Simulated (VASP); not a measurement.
A run of VASP 6.6.1 is set up as follows.

Contents of INCAR:

```
SYSTEM = SbPt
ALGO = Normal ; EDIFF = 1E-6
ENCUT = 500 ; GGA = PS
GGA_COMPAT = .False. ; ISIF = 2
ISMEAR = 1 ; LASPH = .True.
LCHARG = .False. ; LMAXMIX = 4
LORBIT = 11 ; LORBMOM = .True.
LREAL = .False. ; LSORBIT = .True.
LWAVE = .False. ; MAGMOM = 0 0 0 0 0 0 0 0 0 0 0 0
NBANDS = 44 ; NELM = 200
PREC = Accurate ; SIGMA = 0.1
```

KPOINTS

```
k-points
0
Gamma
  7 7 4
  0 0 0
```

Contents of POSCAR:

```
SbPt
1.0
    4.1200000000      0.0000000000      0.0000000000
   -2.0600000000      3.5680246636      0.0000000000
    0.0000000000      0.0000000000      5.4700000000
Sb Pt
2 2
Direct
    0.3333333333      0.6666666667      0.2500000000
    0.6666666667      0.3333333333      0.7500000000
    0.0000000000      0.0000000000      0.0000000000
    0.0000000000      0.0000000000      0.5000000000
```

Potentials or basis: VASP PAW PBE potentials, release 64 (Sb, Pt).

Command:

```sh
$ cat potpaw_PBE.64/Sb/POTCAR potpaw_PBE.64/Pt/POTCAR > POTCAR
$ mpirun -np 1 vasp_ncl > vasp.out
```

Q: What does it give for the net moment?

A: 0.00 μB per cell.

Q: Predict the pressure.

A: 3.4 GPa.

Moments on the atoms (μB; x, y, z):
```
Sb  0.00 0.00 0.00
Sb  0.00 0.00 0.00
Pt  0.00 0.00 0.00
Pt  0.00 0.00 0.00
```

Caveat: the cell stands under pressure; the PAW data sets were made with another functional, which shifts forces and pressure a little.

Run time: the PBEsol single point with spin-orbit coupling behind this (4 atoms in its input) took 3.2 min (wall time) on one MPI rank of Intel Xeon 8481C. The host was shared, so the time is rough.
